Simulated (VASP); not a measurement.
# Si12O23 (a cell with a defect) in VASP: notebook, part 2 of 2

VASP 6.6.1. The steps go on from the part before.

## Step 3: Electric field gradients, PBE, collinear spin

INCAR

```
  PREC = Accurate
  ENCUT = 520
  EDIFF = 1E-8
  ISMEAR = 0
  SIGMA = 0.01
  LREAL = False
  LASPH = True
  NELM = 200
  ALGO = Normal
  ISIF = 2
  LWAVE = False
  LCHARG = False
  ISPIN = 2
  MAGMOM = 0 0.04 0 0 0 0 0 0 0 0.03 0 0 0.05 0 0 0 0 0.03 0 0 0.04 0 0.03 0 0 0 0.07 0 0 0 0 0.05 0 0.01 0
  LORBIT = 11
  NUPDOWN = 1.0
  GGA = PE
  LEFG = True
  NELECT = 185.0
  NBANDS = 120
  GGA_COMPAT = False
```

KPOINTS

```
Automatic mesh
0
Gamma
  1 1 1
  0.25 0.25 0.25
```

POSCAR

```
Si12O23
1.0
   -2.5104095144      4.3481568267      5.5092742089
    5.0208190287      0.0000000000      5.5092742089
    5.0208190287      8.6963136534      0.0000000000
Si O
12 23
Direct
    0.4006507105      0.9433574721      0.0245043134
    0.9030766496      0.4091675811      0.3049560807
   -0.0048289408     -0.0061348323      0.2510688459
    0.4980024617      0.5071186692      0.0088650591
    0.0966535770      0.5732875541      0.4629860087
    0.5867983967      0.0876800168      0.1961792392
    0.4168534364      0.9270050992      0.5226803236
    0.9046590813      0.4252699072      0.7976707323
    0.0046085505     -0.0102820448      0.7603378145
    0.5128965027      0.4889220354      0.4981350245
    0.0753373287      0.5759033527      0.9772404034
    0.6027131269      0.0652828928      0.6955181730
    0.0188636688      0.4450330944      0.3986562116
    0.5468350122      1.0048501828      0.0814805403
    0.0686994156      0.7995352370      0.3720472618
    0.5719763581      0.3226942606      0.1376572278
    0.1728011896      0.0264973346      0.1049890484
    0.3340579607      0.4769523119      0.4480648447
    0.8063542803      0.9745159358      0.2164050228
    0.4513014915      0.7053779241      0.0606963974
    0.9284245517      0.1815576092      0.3237559170
    0.4251406197      0.0464974009      0.3536015785
    0.9232937867      0.5513061721      0.1435483695
    0.0242545531      0.4534699306      0.8949027946
    0.5689608506      0.9757321674      0.5818219415
    0.0469205473      0.8082932737      0.9000378526
    0.5859769135      0.3036764130      0.6213848304
    0.1948616242     -0.0253732560      0.6206535041
    0.6695253090      0.5101330122      0.8558037918
    0.2995686484      0.4807889202      0.9897893788
    0.8209963752      0.9696748330      0.7173881517
    0.4950750330      0.6909548361      0.5286386074
    0.9550812215      0.1948272041      0.8027264187
    0.4339345123      0.0384339299      0.8483091557
    0.9776265659      0.5545250290      0.6313020044
```

Potentials or basis: VASP PAW PBE potentials, release 64 (Si, O).

Started as:

```
cat potpaw_PBE.64/Si/POTCAR potpaw_PBE.64/O/POTCAR > POTCAR
mpirun -np 1 vasp_std > vasp.out
```

OUTCAR:

```text
PREC = Accurate
   ENCUT = 520
   EDIFF = 1E-8
   ISMEAR = 0
   LREAL = False
   LASPH = True
   NELM = 200
   ISIF = 2
   ISPIN = 2
   LORBIT = 11
   NUPDOWN = 1.0
   GGA = PE
   NELECT = 185.0

 ion  position               nearest neighbor table
   1  0.401  0.943  0.025-  14 1.62  20 1.63  17 1.63  34 1.63  12 3.08   3 3.11   6 3.14   4 3.14

   2  0.903  0.409  0.305-  23 1.60  21 1.60  13 1.60  10 2.91  11 3.07   3 3.14
   3  0.995  0.994  0.251-  19 1.62  17 1.62  15 1.62  21 1.65   6 3.09   1 3.11   2 3.14
   4  0.498  0.507  0.009-  20 1.63  30 1.63  16 1.63  29 1.63   6 3.05   8 3.07  11 3.13   1 3.14

   5  0.097  0.573  0.463-  35 1.60  15 1.61  13 1.64  18 1.66  10 3.08   8 3.14
   6  0.587  0.088  0.196-  14 1.62  16 1.63  19 1.63  22 1.63   4 3.05   7 3.05   3 3.09   1 3.14

   7  0.417  0.927  0.523-  28 1.61  22 1.62  25 1.62  32 1.65   6 3.05  12 3.12
   8  0.905  0.425  0.798-  33 1.62  24 1.62  35 1.63  29 1.63   4 3.07   5 3.14
   9  0.005  0.990  0.760-  33 1.62  26 1.63  31 1.63  28 1.63  12 3.12  11 3.12
  10  0.513  0.489  0.498-  32 1.59  27 1.60  18 1.61   2 2.91   5 3.08  12 3.11
  11  0.075  0.576  0.977-  24 1.61  26 1.62  30 1.62  23 1.66   2 3.07   9 3.12   4 3.13
  12  0.603  0.065  0.696-  31 1.61  25 1.62  34 1.62  27 1.66   1 3.08  10 3.11   9 3.12   7 3.12

  13  0.019  0.445  0.399-   2 1.60   5 1.64
  14  0.547  0.005  0.081-   6 1.62   1 1.62
  15  0.069  0.800  0.372-   5 1.61   3 1.62
  16  0.572  0.323  0.138-   6 1.63   4 1.63
  17  0.173  0.026  0.105-   3 1.62   1 1.63
  18  0.334  0.477  0.448-  10 1.61   5 1.66
[... 15 lines left out ...]
  34  0.434  0.038  0.848-  12 1.62   1 1.63
  35  0.978  0.555  0.631-   5 1.60   8 1.63

  LATTYP: Found a base centered monoclinic cell.
 ALAT       =    12.1085520585
 B/A-ratio  =     0.7181959999
 C/A-ratio  =     0.8293013078
 COS(beta)  =    -0.4146506539

  Lattice vectors:

 A1 = (   2.5104095144,  -4.3481568267,  -5.5092742089)
 A2 = (  -5.0208190287,   0.0000000000,  -5.5092742089)
 A3 = (   5.0208190287,   8.6963136534,   0.0000000000)

Analysis of symmetry for initial positions (statically):
=====================================================================
 Subroutine PRICEL returns:
 Original cell was already a primitive cell.

 Routine SETGRP: Setting up the symmetry group for a
 base centered monoclinic supercell.

 Subroutine GETGRP returns: Found  1 space group operations
 (whereof  1 operations were pure point group operations)
 out of a pool of  4 trial point group operations.

The static configuration has the point symmetry C_1 .

Analysis of symmetry for dynamics (positions and initial velocities):
=====================================================================
 Subroutine PRICEL returns:
 Original cell was already a primitive cell.

 Routine SETGRP: Setting up the symmetry group for a
 base centered monoclinic supercell.

[... 331 lines left out ...]
      2     -18.4037      1.00000
      3     -18.1524      1.00000
      4     -18.1297      1.00000
      5     -17.9915      1.00000
      6     -17.9339      1.00000
[... 96 lines left out ...]
    103       9.3959      0.00000
    104       9.6629      0.00000
 [bands above 104 left out]

------------------------ aborting loop because EDIFF is reached ----------------------------------------

  FORCE on cell =-STRESS in cart. coord.  units (eV):
  Direction    XX          YY          ZZ          XY          YZ          ZX
  --------------------------------------------------------------------------------------
  -------------------------------------------------------------------------------------
  Total      -11.3659857     -5.1381016     -8.5811754      0.5537741     -1.2881644      2.4718509
  in kB      -37.8515387    -17.1111469    -28.5774328      1.8442046     -4.2899054      8.2318738
  external PRESSURE =     -27.8467061 kB  Pullay stress =       0.0000000 kB

 VOLUME and BASIS-vectors are now :
 -----------------------------------------------------------------------------
  energy-cutoff  :      520.00
  volume of cell :      481.10
      direct lattice vectors                 reciprocal lattice vectors
    -2.510409514  4.348156827  5.509274209    -0.099585346  0.057495626  0.090756056
     5.020819029  0.000000000  5.509274209     0.099585346 -0.057495626  0.090756056
     5.020819029  8.696313653  0.000000000     0.049792673  0.086243439 -0.045378028

 POSITION                                       TOTAL-FORCE (eV/Angst)
 -----------------------------------------------------------------------------------
      3.85366      1.95519      7.40451         0.007862     -0.012643     -0.001977
      1.31839      6.57871      7.22951         0.056113      0.037560     -0.028792
      3.75230      6.51053     10.95815         0.005906      0.030718     -0.002800
      1.34047      2.24249      5.53749         0.011565     -0.010630     -0.001360
      4.96030      4.44654      3.69089        -0.018551     -0.017330     -0.014330
     -0.04790      4.25753      3.71589        -0.022870     -0.011047     -0.002835
[... 27 lines left out ...]
      3.36282      9.26398      2.60241        -0.005694      0.005116      0.009870
      3.49958      9.74087      8.44104        -0.017813      0.018682     -0.005945
 -----------------------------------------------------------------------------------
    total drift:                                0.000566     -0.001030      0.000610

  FREE ENERGIE OF THE ION-ELECTRON SYSTEM (eV)
  ---------------------------------------------------
  free  energy   TOTEN  =      -275.8187169484 eV

  energy  without entropy=     -275.8187169484  energy(sigma->0) =     -275.81871695

 Electric field gradients (V/A^2)
---------------------------------------------------------------------
 ion       V_xx      V_yy      V_zz      V_xy      V_xz      V_yz
---------------------------------------------------------------------
   1      -3.349     4.911    -1.562    -7.057    -0.107    -0.167
   2      29.396   -21.625    -7.771   -18.308   -39.767    12.859
   3       5.312     0.575    -5.887     8.362    13.307    -2.396
   4      -6.507     7.535    -1.028     6.480     2.331     2.215
   5       9.927    -5.335    -4.592    -3.441     3.639    15.176
   6       6.236    -4.302    -1.935    -0.792    -3.097     0.714
[... 27 lines left out ...]
  34     -12.516    15.126    -2.609    39.721   -47.048   -50.701
  35     -13.789     8.368     5.421    40.022   -40.331   -59.130
---------------------------------------------------------------------

 Electric field gradients after diagonalization (V/A^2)
 (convention: |V_zz| > |V_xx| > |V_yy|)
----------------------------------------------------------------------
 ion       V_xx      V_yy      V_zz     asymmetry (V_yy - V_xx)/ V_zz
----------------------------------------------------------------------
   1      -7.401    -1.557     8.959       0.652
   2     -33.257   -27.515    60.771       0.094
   3      16.362     0.959   -17.321       0.889
   4      -9.279    -1.513    10.791       0.720
   5      10.805    10.150   -20.955       0.031
   6      -4.501    -2.859     7.360       0.223
[... 27 lines left out ...]
  34     -55.578   -37.336    92.914       0.196
  35     -52.330   -43.230    95.560       0.095
----------------------------------------------------------------------

           NMR quadrupolar parameters

 Cq : quadrupolar parameter    Cq=e*Q*V_zz/h
 eta: asymmetry parameters     (V_yy - V_xx)/ V_zz
 Q  : nuclear electric quadrupole moment in mb (millibarn)
----------------------------------------------------------------------
 ion       Cq(MHz)       eta       Q (mb)
----------------------------------------------------------------------
   1       0.022       0.652       1.000
   2       0.147       0.094       1.000
   3      -0.042       0.889       1.000
   4       0.026       0.720       1.000
   5      -0.051       0.031       1.000
   6       0.018       0.223       1.000
[... 27 lines left out ...]
  34       0.225       0.196       1.000
  35       0.231       0.095       1.000
----------------------------------------------------------------------

 total charge

# of ion       s       p       d       tot
------------------------------------------
    1        0.632   0.965   0.000   1.597
    2        0.655   0.940   0.000   1.595
    3        0.631   0.966   0.000   1.597
    4        0.635   0.967   0.000   1.602
    5        0.630   0.965   0.000   1.595
    6        0.637   0.974   0.000   1.611
[... 27 lines left out ...]
   34        1.548   3.677   0.000   5.224
   35        1.546   3.696   0.000   5.242
--------------------------------------------------
tot         43.214  96.194   0.000 139.408

 magnetization (x)

# of ion       s       p       d       tot
------------------------------------------
    1        0.000   0.000   0.000   0.001
    2        0.034   0.059   0.000   0.094
    3        0.002   0.002   0.000   0.004
    4        0.000   0.000   0.000   0.000
    5        0.002   0.002   0.000   0.005
    6        0.000   0.000   0.000   0.000
[... 27 lines left out ...]
   34        0.001   0.005   0.000   0.005
   35        0.000   0.003   0.000   0.003
--------------------------------------------------
tot          0.105   0.382   0.000   0.487
```

It took 6.3 min on 1 thread of Oxide Virtual Turin-like, shared host; peak memory 0.73 GiB.

Results:

* Free energy: -275.8187 eV
* Largest force: 0.073 eV/Å
* Net moment: 1.00 μB per cell
* Site moments: Si +0.00, +0.09, +0.01 (each value once); O +0.05, +0.00, +0.03, +0.04, +0.07, +0.01 (each value once) μB
* Largest electric field gradient by atom: Si +9.0, +60.8, -17.3, +10.8, -21.0, +7.4, +18.7, +11.2, -7.8, +59.5, +16.8, +21.3; O +98.0, +95.5, +98.6, +87.9, +96.5, +99.0, +92.8, +95.1, +98.5, +89.4, +97.7, +97.5, +94.7, +96.1, +90.6, +100.9, +94.9, +95.2, +98.1, +103.1, +92.9, +95.6 (each value once) V/Å²
* Valence electrons inside the program's atomic spheres: Si 1.60, 1.59, 1.61 (each value once); O 5.22, 5.24, 5.25, 5.23, 5.20, 5.21 (each value once)

Forces on the atoms (eV/Å):
```
Si   0.008 -0.013 -0.002
Si   0.056  0.038 -0.029
Si   0.006  0.031 -0.003
Si   0.012 -0.011 -0.001
Si  -0.019 -0.017 -0.014
Si  -0.023 -0.011 -0.003
Si  -0.016  0.024 -0.029
Si  -0.023 -0.005  0.015
Si   0.007  0.002  0.008
Si  -0.034  0.016  0.043
Si   0.002 -0.008 -0.017
Si  -0.006 -0.010  0.017
O    0.017  0.003  0.013
O    0.013 -0.001 -0.005
O   -0.002 -0.013  0.003
O   -0.006 -0.008  0.002
O   -0.002  0.011  0.004
O    0.030 -0.021 -0.019
O    0.010  0.002 -0.002
O    0.002 -0.014 -0.001
O   -0.026 -0.019 -0.012
O   -0.014 -0.014  0.013
O   -0.023 -0.016  0.025
O    0.017  0.000  0.000
O    0.017 -0.008 -0.008
O   -0.008 -0.005  0.000
O   -0.028  0.025 -0.028
O    0.001  0.015 -0.001
O    0.015  0.015 -0.019
O    0.003  0.023  0.017
O    0.012  0.005  0.009
O    0.029 -0.021  0.020
O   -0.002 -0.017  0.004
O   -0.006  0.005  0.010
O   -0.018  0.019 -0.006
```

Electric field gradients, principal values (V/Å²):
```tsv
atom	least	middle	greatest (by size)
1 Si	-1.557	-7.401	8.959
2 Si	-27.515	-33.257	60.771
3 Si	0.959	16.362	-17.321
4 Si	-1.513	-9.279	10.791
5 Si	10.150	10.805	-20.955
6 Si	-2.859	-4.501	7.360
7 Si	-1.967	-16.770	18.738
8 Si	-2.984	-8.216	11.200
9 Si	0.035	7.757	-7.792
10 Si	-21.799	-37.660	59.459
11 Si	-5.062	-11.700	16.762
12 Si	-6.437	-14.871	21.307
13 O	-34.848	-63.157	98.005
14 O	-42.026	-53.501	95.528
15 O	-41.645	-56.983	98.628
16 O	-29.350	-58.586	87.936
17 O	-42.297	-54.238	96.535
18 O	-37.956	-61.088	99.044
19 O	-37.745	-55.095	92.840
20 O	-40.230	-54.869	95.100
21 O	-41.139	-57.330	98.469
22 O	-32.391	-57.037	89.428
23 O	-30.491	-67.206	97.697
24 O	-44.628	-52.919	97.546
25 O	-40.583	-54.156	94.740
26 O	-39.015	-57.051	96.066
27 O	-37.811	-52.753	90.563
28 O	-48.217	-52.686	100.903
29 O	-36.231	-56.609	92.840
30 O	-44.059	-50.869	94.928
31 O	-40.652	-54.516	95.168
32 O	-36.877	-61.200	98.077
33 O	-48.339	-54.744	103.083
34 O	-37.336	-55.578	92.914
35 O	-43.230	-52.330	95.560
```

Caveat: the k points lie up to 0.92 Å⁻¹ apart, too coarse for converged energies, forces and pressures; the cell carries a net charge on a neutralising background, which shifts energy and pressure; the cell is charged against a uniform background, so pressure and absolute levels hang on convention; without QUAD_EFG the Cq values of the log hold for a quadrupole moment of 1 mb, not for the nuclei; the total moment is fixed, so each spin has its own Fermi level and the state may be an excited one.
